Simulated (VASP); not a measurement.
## Pd: relaxation of cell and atoms with PBE

The system is Pd.

```xyz
1
Lattice="0.0000 1.8119 1.8119 1.8119 0.0000 1.8119 1.8119 1.8119 0.0000" Properties=species:S:1:pos:R:3 pbc="T T T"
Pd    0.0000    0.0000    0.0000
```

* Program: VASP 6.6.1
* Task: relaxation of cell and atoms
* Functional: PBE
* Potentials or basis: VASP PAW PBE potentials, release 64 (Pd)
* Cutoff: 500 eV
* k mesh: 19 × 19 × 19
* Occupations: fermi-dirac, width 0.08 eV
* Spin: no spin polarisation
* Dipole correction: no
* Further INCAR settings: ALGO = Normal; EDIFF = 1e-07; IBRION = 2; EDIFFG = -0.005; NSW = 100; ISIF = 3

| Property | Result |
| --- | --- |
| Relaxed volume | 15.31 Å³/atom |
| Relaxed cell | a = 2.787 Å, b = 2.787 Å, c = 2.787 Å, α = 60.00°, β = 60.00°, γ = 60.00° |
| Space group after relaxing (to 0.1 Å) | Fm-3m (No. 225) |
| Pressure after relaxing | 0.0 GPa |
| Band gap on the k mesh | zero (bands 5 and 6 overlap by 1.47 eV) |

Final structure:
```xyz
1
Lattice="0.0000 1.9710 1.9710 1.9710 0.0000 1.9710 1.9710 1.9710 0.0000" Properties=species:S:1:pos:R:3 pbc="T T T"
Pd    0.0000    0.0000    0.0000
```

Levels at points of the mesh, in eV from the Fermi level:
| k point | band 2 | band 3 | band 4 | band 5 | band 6 | band 7 | band 8 | band 9 |
| --- | --- | --- | --- | --- | --- | --- | --- | --- |
| (0.00, 0.00, 0.00) | -2.69 | -2.69 | -2.69 | -1.18 | -1.18 | 17.14 | 21.70 | 21.70 |

It took 100 s on 1 thread of Intel Xeon 8481C, on a shared host, peak memory 0.15 GiB.

Caveat: the volume moved by over 15 % at a fixed basis, so the end points are rough.
